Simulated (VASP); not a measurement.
A run of VASP 6.6.1 is set up as follows.

The input INCAR:

```
PREC     = Accurate       # precision mode
ENCUT    = 400            # plane-wave cutoff, eV
EDIFF    = 1E-6           # SCF threshold, eV
ISMEAR   = -1             # smearing method
SIGMA    = 0.05           # smearing width, eV
LREAL    = False          # projectors in reciprocal space
LASPH    = True           # aspherical terms in the spheres
NELM     = 120            # most SCF steps
ALGO     = Normal         # electronic algorithm
ISIF     = 2              # what is computed and relaxed
LWAVE    = False          # write WAVECAR
LCHARG   = False          # write CHGCAR
GGA      = PE             # functional
NBANDS   = 38             # bands
GGA_COMPAT= False
```

The input KPOINTS:

```
Automatic mesh
0
Gamma
  3 3 3
```

Contents of POSCAR:

```
Al2TlHgSe4
1.0
    0.2811300000     -0.1172030000      6.4237010000
    4.1616140000     -4.0547300000      3.4678860000
    3.9557570000      4.1300040000     -3.1064830000
Hg Tl Se Al
1 1 4 2
Direct
    0.2420609207      0.0187522241      0.9942872868
    0.7482220832      0.9952007726      1.0025104822
    0.6717582786      0.4863412142      0.8079806695
    0.1261187250      0.1876981389      0.5065035694
    0.3300460890      0.4962251986      0.1487324447
    0.8679745195      0.8333048161      0.5165593676
    0.7367389709      0.5000241626      0.4594281241
    0.2926035251      0.4949555493      0.5049423985
```

Potentials or basis: VASP PAW PBE potentials, release 64 (Hg, Tl_d, Se, Al).

Command:

```sh
$ cat potpaw_PBE.64/Hg/POTCAR potpaw_PBE.64/Tl_d/POTCAR potpaw_PBE.64/Se/POTCAR potpaw_PBE.64/Al/POTCAR > POTCAR
$ mpirun -np 1 vasp_std > vasp.out
```

Problem. Predict the pressure.

Solution. 1.1 GPa.

Problem. What does it give for the band gap on the k mesh?

Solution. Zero (an odd number of electrons rules out a gap without spin polarisation).

Problem. What does it give for the largest force?

Solution. 3.651 eV/Å.

Forces in eV/Å, atoms in the order of the input:
```
Hg  -0.041  0.107 -0.119
Tl  -0.063  0.154  0.112
Se   0.436  0.039  0.446
Se  -1.458  1.515  2.985
Se   0.613  0.363  0.132
Se  -0.835  0.233 -0.885
Al   2.018 -1.972 -1.163
Al  -0.670 -0.438 -1.509
```

Caveat: the k points lie up to 0.40 Å⁻¹ apart, too coarse for converged energies and pressures of a metal; spin-orbit coupling is left out, which moves the levels of the heavy elements; an odd number of electrons without spin polarisation forces a metal; a magnetic or distorted state may lie lower.

Run time: the PBE single point behind this (8 atoms in its input) took 1.8 min on one MPI rank of Intel Xeon 8481C. The host was shared with other jobs, which can slow a run.
